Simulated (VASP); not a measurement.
Runs of VASP 6.6.1 on KNaICl. The structure is that of space group P4/mmm (No. 123), or close to it. The cells are those of the table. 

```csv
cell,gap on the mesh (eV),pressure (GPa)
"a = 4.280, b = 4.280, c = 6.269 Å, 4 atoms",4.16,1.3
"a = 4.198, b = 4.198, c = 6.149 Å, 4 atoms",4.34,3.2
"a = 4.274, b = 4.274, c = 5.934 Å, 4 atoms",(b),3.4
"a = 3.969, b = 3.969, c = 6.469 Å, 4 atoms",(a),6.9
"a = 4.319, b = 4.319, c = 6.158 Å, 4 atoms",4.12,1.4
```

Alike in all rows: task single point; level LDA; potentials or basis VASP PAW LDA potentials, release 64 (K_sv, Na_pv, I, Cl); no spin polarisation; k mesh 6 × 6 × 4; cutoff (eV) 500; smearing gaussian 0.05 eV.

Q: Fill in the values left out.

A: (a) 4.49; (b) 4.17.

Caveats: spin-orbit coupling is left out, which moves the levels of the heavy elements; the cell stands under pressure (at least some runs); the stress differs along the axes, from 1 to 7 GPa (at least some runs); the stress differs along the axes, from 1 to 10 GPa (at least some runs).

A k mesh can miss the band edges, and the runs leave out spin-orbit coupling on I.

Cost: 5 timed runs behind this (LDA single point; inputs of 4 atoms) took 36 to 79 s of wall time each (median 47 s), on one MPI rank of Intel Xeon (Emerald Rapids) or Intel Xeon 8481C. Launch command: `mpirun -np 1 vasp_std > vasp.out`. The hosts were shared with other jobs, which can slow a run.
